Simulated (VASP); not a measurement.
Wanted: the native input for a VASP 6.6.1 run.

```
Task                   : relaxation of cell and atoms
Functional             : PBE
Potentials or basis    : VASP PAW PBE potentials, release 64 (B_h, P)
Cutoff                 : 1230 eV
k mesh                 : 6 × 6 × 4
Occupations            : gaussian, width 0.1 eV
Spin                   : no spin polarisation
Dipole correction      : no
Further INCAR settings : ALGO = Normal; EDIFF = 1e-07; IBRION = 2; EDIFFG = -0.04; NSW = 90; ISIF = 3
```

The structure of B2P3 lies in POSCAR:

```
B2P3
1.0
    2.3875914100     -2.6539248000      0.0000000000
    2.3875914100      2.6539248000      0.0000000000
    0.0000000000      0.0000000000      5.9341119500
B P
2 3
Direct
    0.0000000000      0.0000000000      0.3166697300
    0.0000000000      0.0000000000      0.6833302700
    0.0000000000      0.0000000000      0.0000000000
    0.0000000000      0.5000000000      0.0000000000
    0.5000000000      0.0000000000      0.0000000000
```

The cell was generated, and may not be a known phase.

One way to write it, as run:

INCAR

```
PREC     = Accurate       # precision mode
ENCUT    = 1230           # plane-wave cutoff, eV
EDIFF    = 1E-7           # SCF threshold, eV
ISMEAR   = 0              # smearing method
SIGMA    = 0.1            # smearing width, eV
LREAL    = False          # projectors in reciprocal space
LASPH    = True           # aspherical terms in the spheres
NELM     = 120            # most SCF steps
ALGO     = Normal         # electronic algorithm
ISIF     = 3              # what is computed and relaxed
LWAVE    = False          # write WAVECAR
LCHARG   = False          # write CHGCAR
GGA      = PE             # functional
IBRION   = 2              # ionic algorithm
NSW      = 90             # ionic steps
EDIFFG   = -0.04          # ionic threshold
GGA_COMPAT= False        
NELMIN   = 4
```

KPOINTS

```
Automatic mesh
0
Gamma
  6 6 4
```

Potentials or basis: VASP PAW PBE potentials, release 64 (B_h, P).

Command:

```sh
$ cat potpaw_PBE.64/B_h/POTCAR potpaw_PBE.64/P/POTCAR > POTCAR
$ mpirun -np 1 vasp_std > vasp.out
```

It gave:

```json
{"Relaxed volume": "20.65 Å³/atom", "Relaxed cell": "a = 5.030 Å, b = 5.030 Å, c = 5.057 Å, α = 90.00°, β = 90.00°, γ = 126.22°", "Space group after relaxing (to 0.1 Å)": "Cmmm (No. 65)", "Energy gained by relaxing": "2258.0 meV/atom", "Ionic steps": "26", "Pressure after relaxing": "0.1 GPa", "Largest force after relaxing": "0.008 eV/Å", "Band gap on the k mesh": "zero (an odd number of electrons rules out a gap without spin polarisation)"}
```

Caveat: the volume moved by over 15 % at a fixed basis, so the end points are rough; an odd number of electrons without spin polarisation forces a metal; a magnetic or distorted state may lie lower.

Wall time 33 min on 1 thread of Intel(R) Xeon(R) 6975P-C (Granite Rapids), with other jobs on the host, peak memory 0.44 GiB.
